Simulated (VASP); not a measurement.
# MgS (Imm2) in VASP: single point with PBEsol

Aim: the single point of MgS with PBEsol.

Program: VASP 6.6.1. These are calculated values, not measurements. Logs are shortened: lines on timing, memory, paths and dates and some standing lists are left out, and cuts for length are marked.

### Step 1. The cell of the first run

Symmetry: Imm2, No. 44, orthorhombic system. Conventional cell: a = 3.909 Å, b = 4.098 Å, c = 5.795 Å, α = 90.00°, β = 90.00°, γ = 90.00°. Within 3.2 Å of Mg (site symmetry mm2) lie 4 S at 2.46 to 2.48 Å. Within 3.2 Å of S (site symmetry mm2) lie 4 Mg at 2.46 to 2.48 Å.

### Step 2. Single point, PBEsol

File INCAR:

```
SYSTEM = MgS
  ALGO = Normal
  EDIFF = 1E-6
  ENCUT = 600
  GGA = PS
  GGA_COMPAT = .False.
  ISIF = 2
  ISMEAR = 0
  LASPH = .True.
  LCHARG = .False.
  LREAL = .False.
  LWAVE = .False.
  NBANDS = 16
  NELM = 120
  PREC = Accurate
  SIGMA = 0.02
```

File KPOINTS:

```
k-points
0
Gamma
  6 4 6
  0 0 0
```

File POSCAR:

```
MgS
1.0
    4.0977480700      0.0000000000      0.0000000000
    0.0000000000      5.7950908691      0.0000000000
    0.0000000000      0.0000000000      3.9089448735
Mg S
2 2
Direct
    0.0000000000      0.0041089038      0.0000000000
    0.5000000000      0.5041089038      0.5000000000
    0.5000000000      0.2458910962      0.0000000000
    0.0000000000      0.7458910962      0.5000000000
```

Potentials or basis: VASP PAW PBE potentials, release 64 (Mg, S).

Started as:

```
cat potpaw_PBE.64/Mg/POTCAR potpaw_PBE.64/S/POTCAR > POTCAR
mpirun -np 1 vasp_std > vasp.out
```

OUTCAR:

```text
SYSTEM = MgS
   EDIFF = 1E-6
   ENCUT = 600
   GGA = PS
   ISIF = 2
   ISMEAR = 0
   LASPH = .True.
   LREAL = .False.
   NELM = 120
   PREC = Accurate

 ion  position               nearest neighbor table
   1  0.000  0.004  0.000-   4 2.46   4 2.46   3 2.48   3 2.48
   2  0.500  0.504  0.500-   3 2.46   3 2.46   4 2.48   4 2.48
   3  0.500  0.246  0.000-   2 2.46   2 2.46   1 2.48   1 2.48
   4  0.000  0.746  0.500-   1 2.46   1 2.46   2 2.48   2 2.48

  LATTYP: Found a simple orthorhombic cell.
 ALAT       =     3.9089448735
 B/A-ratio  =     1.0483002965
 C/A-ratio  =     1.4825204900

  Lattice vectors:

 A1 = (   0.0000000000,   0.0000000000,   3.9089448735)
 A2 = (   4.0977480700,   0.0000000000,   0.0000000000)
 A3 = (   0.0000000000,   5.7950908691,   0.0000000000)

Analysis of symmetry for initial positions (statically):
=====================================================================
 Subroutine PRICEL returns following result:

  LATTYP: Found a body centered orthorhombic cell.
 ALAT       =     3.9089448735
 B/A-ratio  =     1.0483002965
 C/A-ratio  =     1.4825204900

  Lattice vectors:

 A1 = (  -2.0488740350,  -2.8975454345,  -1.9544724368)
 A2 = (   2.0488740350,  -2.8975454346,   1.9544724368)
 A3 = (  -2.0488740350,   2.8975454346,   1.9544724368)

   2 primitive cells build up your supercell.

 Routine SETGRP: Setting up the symmetry group for a
 simple orthorhombic supercell.

 Subroutine GETGRP returns: Found  4 space group operations
 (whereof  4 operations were pure point group operations)
 out of a pool of  8 trial point group operations.

The static configuration has the point symmetry C_2v.

Analysis of symmetry for dynamics (positions and initial velocities):
=====================================================================
 Subroutine PRICEL returns following result:

  LATTYP: Found a body centered orthorhombic cell.
 ALAT       =     3.9089448735
 B/A-ratio  =     1.0483002965
 C/A-ratio  =     1.4825204900

  Lattice vectors:

 A1 = (  -2.0488740350,  -2.8975454345,  -1.9544724368)
 A2 = (   2.0488740350,  -2.8975454346,   1.9544724368)
 A3 = (  -2.0488740350,   2.8975454346,   1.9544724368)

   2 primitive cells build up your supercell.

 Routine SETGRP: Setting up the symmetry group for a
 simple orthorhombic supercell.

 Subroutine GETGRP returns: Found  4 space group operations
 (whereof  4 operations were pure point group operations)
 out of a pool of  8 trial point group operations.

The dynamic configuration has the point symmetry C_2v.

 Subroutine INISYM returns: Found  4 space group operations
 (whereof  4 operations are pure point group operations),
 and found     2 'primitive' translations

----------------------------------------------------------------------------------------

                                     Primitive cell

  volume of cell :      46.4125

  direct lattice vectors                    reciprocal lattice vectors
    -2.048874035 -2.897545435 -1.954472437    -0.244036476 -0.172559848  0.000000000
     2.048874035 -2.897545435  1.954472437    -0.000000000 -0.172559848  0.255823511
    -2.048874035  2.897545435  1.954472437    -0.244036476  0.000000000  0.255823511

  length of vectors
     4.051372220  4.051372220  4.051372220     0.298882423  0.308581545  0.353552642

  position of ions in fractional coordinates (direct lattice)
     0.995891096  0.995891096  0.000000000
     0.254108904  0.754108904  0.500000000

  ion indices of the primitive-cell ions
   primitive index   ion index
                 1           1
                 2           3

----------------------------------------------------------------------------------------

 KPOINTS: k-points

Automatic generation of k-mesh.
 Grid dimensions read from file:
 generate k-points for:    6    4    6

 Generating k-lattice:

  Cartesian coordinates                     Fractional coordinates (reciprocal lattice)
     0.040672746  0.000000000  0.000000000     0.166666667  0.000000000  0.000000000
     0.000000000  0.043139962  0.000000000     0.000000000  0.250000000  0.000000000
     0.000000000  0.000000000  0.042637252     0.000000000  0.000000000  0.166666667

  Length of vectors
     0.040672746  0.043139962  0.042637252

  Shift w.r.t. Gamma in fractional coordinates (k-lattice)
     0.000000000  0.000000000  0.000000000

 Subroutine IBZKPT returns following result:
 ===========================================

 Found     48 irreducible k-points:

 Following reciprocal coordinates:
            Coordinates               Weight
  0.000000  0.000000  0.000000      1.000000
  0.166667  0.000000  0.000000      2.000000
  0.333333  0.000000  0.000000      2.000000
  0.500000  0.000000  0.000000      1.000000
  0.000000  0.250000  0.000000      2.000000
  0.166667  0.250000  0.000000      4.000000
[... 16 lines left out ...]
  0.333333  0.500000  0.166667      4.000000
  0.500000  0.500000  0.166667      2.000000
 [... further k-points ...]
   k-points           NKPTS =     48   k-points in BZ     NKDIM =     48   number of bands    NBANDS=     16
   number of dos      NEDOS =    301   number of ions     NIONS =      4
   total plane-waves  NPLWV =  55296
   dimension x,y,z NGX =    36 NGY =   48 NGZ =   32
   dimension x,y,z NGXF=    72 NGYF=   96 NGZF=   64
   ions per type =               2   2
   NGX,Y,Z   is equivalent  to a cutoff of  14.61, 13.77, 13.61 a.u.
   NGXF,Y,Z  is equivalent  to a cutoff of  29.21, 27.54, 27.22 a.u.
 SYSTEM =  MgS
   PREC   = accura    normal or accurate (medium, high low for compatibility)
   ISTART =      0    job   : 0-new  1-cont  2-samecut
   ICHARG =      2    charge: 1-file 2-atom 10-const
   ISPIN  =      1    spin polarized calculation?
   LNONCOLLINEAR =      F non collinear calculations
   LSORBIT =      F    spin-orbit coupling
   LASPH  =      T    aspherical Exc in radial PAW
   ENCUT  =  600.0 eV  44.10 Ry    6.64 a.u.   8.18 11.57  7.81*2*pi/ulx,y,z
   NELM   =    120;   NELMIN=  2; NELMDL= -5     # of ELM steps
   EDIFF  = 0.1E-05   stopping-criterion for ELM
   LREAL  =      F    real-space projection
   EDIFFG = 0.1E-04   stopping-criterion for IOM
   NSW    =      0    number of steps for IOM
   IBRION =     -1    ionic relax: 0-MD 1-quasi-New 2-CG
   NFREE  =      0    steps in history (QN), initial steepest desc. (CG)
   ISIF   =      2    stress and relaxation
   ISYM   =      2    0-nonsym 1-usesym 2-fastsym
   POTIM  = 0.5000    time-step for ionic-motion
   TEBEG  =    0.0;   TEEND  =   0.0 temperature during run
   PSTRESS=    0.0 pullay stress
   NELECT =      16.0000    total number of electrons
   NUPDOWN=      -1.0000    fix difference up-down
   EMIN   =  10.00;   EMAX   =-10.00  energy-range for DOS
   EFERMI =   0.00;   METHOD = LEGACY
   ISMEAR =     0;   SIGMA  =   0.02  broadening in eV -4-tet -1-fermi 0-gaus
   EFERMI_NEDOS =   21; number of points for ismear=-14 and -15
   IALGO  =     38    algorithm
   IMIX   =      4    mixing-type and parameters
     AMIX     =   0.40;   BMIX     =  1.00
     AMIX_MAG =   1.60;   BMIX_MAG =  1.00
  volume/ion in A,a.u.               =      23.21       156.60
  Fermi-wavevector in a.u.,A,eV,Ry     =   0.911087  1.721705 11.293915  0.830079
  Thomas-Fermi vector in A             =   2.035325
   LORBIT       =      0    0 simple, 1 ext, 2 COOP (PROOUT), +10 PAW based schemes
   GGA     = PS    functional components
   LHFCALC =     F    Hartree Fock is set to
   AEXX    =    0.0000 exact exchange contribution
   IVDW    =     0    specifies the selected vdW correction
   LEPSILON=     F    determine dielectric tensor
   LRPA    =     F    only Hartree local field effects (RPA)
 non-spin polarized calculation
 Gauss-broadening in eV      SIGMA  =   0.02
  energy-cutoff  :      600.00
  volume of cell :       92.83
 maximum number of plane-waves:      3116
 NGX is ok and might be reduce to    36

 number of electron      16.0000001 magnetization

 Free energy of the ion-electron system (eV)
  ---------------------------------------------------
  ext. energy  EPLUGINS =         0.00000000
  ---------------------------------------------------
  free energy    TOTEN  =       -17.80072567 eV

  energy without entropy =      -17.80072567  energy(sigma->0) =      -17.80072567

 E-fermi :   1.1315     XC(G=0):  -8.4916

 val. band max:        1.0361159499   @ k =   0.0000   0.0000   0.0000
 cond. band min:       4.0267088282   @ k =   0.0000   0.0000   0.0000
 fundamental gap:      2.9905928783
 Fermi energy:         1.1314765386

 k-point     1 :       0.0000    0.0000    0.0000
  band No.  band energies     occupation
      1     -10.3271      2.00000
      2      -9.4808      2.00000
      3      -1.9947      2.00000
      4      -0.2744      2.00000
      5       0.1277      2.00000
      6       0.7586      2.00000
[... 8 lines left out ...]
     15      11.3954      0.00000
     16      11.4937      0.00000

 k-point     2 :       0.1667    0.0000    0.0000
  band No.  band energies     occupation
      1     -10.2326      2.00000
      2      -9.4849      2.00000
      3      -1.8426      2.00000
      4      -0.7275      2.00000
      5       0.0491      2.00000
      6       0.2177      2.00000
[... 8 lines left out ...]
     15      10.7231      0.00000
     16      11.0081      0.00000

 k-point     3 :       0.3333    0.0000    0.0000
  band No.  band energies     occupation
      1      -9.9908      2.00000
      2      -9.5404      2.00000
      3      -1.5895      2.00000
      4      -1.1617      2.00000
      5      -0.9923      2.00000
      6       0.1052      2.00000
[... 8 lines left out ...]
     15       9.5495      0.00000
     16      10.3687      0.00000
[... 362 lines left out ...]
 k-point    23 :       0.3333    0.5000    0.1667
  band No.  band energies     occupation
      1      -9.6973      2.00000
      2      -9.6973      2.00000
      3      -1.8360      2.00000
      4      -1.8360      2.00000
      5      -0.0818      2.00000
      6      -0.0818      2.00000
[... 8 lines left out ...]
     15       9.1025      0.00000
     16       9.1025      0.00000

 k-point    24 :       0.5000    0.5000    0.1667
  band No.  band energies     occupation
      1      -9.6379      2.00000
      2      -9.6379      2.00000
      3      -2.1091      2.00000
      4      -2.1091      2.00000
      5       0.1342      2.00000
      6       0.1342      2.00000
[... 8 lines left out ...]
     15       9.6047      0.00000
     16       9.6047      0.00000

 [... further k-points ...]

------------------------ aborting loop because EDIFF is reached ----------------------------------------

  FORCE on cell =-STRESS in cart. coord.  units (eV):
  Direction    XX          YY          ZZ          XY          YZ          ZX
  --------------------------------------------------------------------------------------
  -------------------------------------------------------------------------------------
  Total       -1.6587108     -1.2058243     -0.0373133      0.0000000      0.0000000      0.0000000
  in kB      -28.6296618    -20.8127549     -0.6440338      0.0000000      0.0000000      0.0000000
  external PRESSURE =     -16.6954835 kB  Pullay stress =       0.0000000 kB

 VOLUME and BASIS-vectors are now :
 -----------------------------------------------------------------------------
  energy-cutoff  :      600.00
  volume of cell :       92.83
      direct lattice vectors                 reciprocal lattice vectors
     4.097748070  0.000000000  0.000000000     0.244036476  0.000000000  0.000000000
     0.000000000  5.795090869  0.000000000     0.000000000  0.172559848  0.000000000
     0.000000000  0.000000000  3.908944873     0.000000000  0.000000000  0.255823511

 POSITION                                       TOTAL-FORCE (eV/Angst)
 -----------------------------------------------------------------------------------
      0.00000      0.02381      0.00000         0.000000     -0.000740      0.000000
      2.04887      2.92136      1.95447         0.000000     -0.000740      0.000000
      2.04887      1.42496      0.00000        -0.000000      0.000740      0.000000
      0.00000      4.32251      1.95447        -0.000000      0.000740      0.000000
 -----------------------------------------------------------------------------------
    total drift:                                0.000000     -0.000756      0.000000

  FREE ENERGIE OF THE ION-ELECTRON SYSTEM (eV)
  ---------------------------------------------------
  free  energy   TOTEN  =       -17.8007256668 eV

  energy  without entropy=      -17.8007256668  energy(sigma->0) =      -17.80072567
```

It took 65 s on 1 thread of Intel Xeon 8481C, shared host; peak memory 0.27 GiB.

Results:

```
Free energy            : -17.8007 eV
Pressure               : -1.7 GPa
Band gap on the k mesh : 2.99 eV
```

Caveat: the PAW data sets were made with another functional, which shifts forces and pressure a little.
